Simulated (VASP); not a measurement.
CaO: relaxation of cell and atoms with LDA

CaO:

```
CELL_PARAMETERS angstrom
0.00000 2.35395 2.35395
2.35395 0.00000 2.35395
2.35395 2.35395 0.00000
ATOMIC_POSITIONS crystal
Ca 0.00000 0.00000 0.00000
O 0.50000 0.50000 0.50000
```

```json
{
  "Program": "VASP 6.6.1",
  "Task": "relaxation of cell and atoms",
  "Functional": "LDA",
  "Potentials or basis": "VASP PAW LDA potentials, release 64 (Ca_sv, O)",
  "Cutoff": "600 eV",
  "k mesh": "8 × 8 × 8",
  "Occupations": "gaussian, width 0.01 eV",
  "Spin": "no spin polarisation",
  "Dipole correction": "no",
  "Further INCAR settings": "ALGO = Normal; EDIFF = 1e-07; IBRION = 2; EDIFFG = -0.001; NSW = 80; ISIF = 3"
}
```

The relaxed volume is 13.13 Å³/atom. The relaxed cell is a = 3.336 Å, b = 3.336 Å, c = 3.336 Å, α = 60.00°, β = 60.00°, γ = 60.00°. The space group after relaxing (to 0.1 Å) is Fm-3m (No. 225). The energy gained by relaxing is 0.2 meV/atom and the ionic steps are 3. The pressure after relaxing is 0.0 GPa and the band gap on the k mesh is 3.43 eV (least direct gap 3.79 eV).

Step by step:
```csv
step,energy change (eV),largest force (eV/Å),pressure (GPa),volume (Å³)
1,0.0000,0.0000,0.84,26.09
2,-0.0003,0.0000,-0.44,26.35
3,-0.0004,0.0000,0.00,26.25
```

Final structure:
```
Ca O
1.0
     0.00000    2.35898    2.35898
     2.35898    0.00000    2.35898
     2.35898    2.35898    0.00000
Ca O
1 1
Direct
  0.00000 0.00000 0.00000
  0.50000 0.50000 0.50000
```

Levels at points of the mesh, in eV from the valence-band top:
```tsv
k point	band 4	band 5	band 6	band 7	band 8	band 9	band 10	band 11	band 12
(0.00, 0.00, 0.00)	-17.85	-15.32	0.00	0.00	0.00	5.03	6.24	6.24	6.24
(0.50, 0.00, 0.00)	-17.91	-13.81	-2.85	-1.35	-1.35	7.21	8.61	8.61	8.74
(0.50, 0.50, 0.00)	-18.14	-15.07	-1.27	-0.36	-0.36	3.43	8.44	9.19	9.92
```

Wall time 35 s on 1 thread of Intel Xeon 8481C, with other jobs on the host, peak memory 0.15 GiB.

A k mesh can miss the band edges.
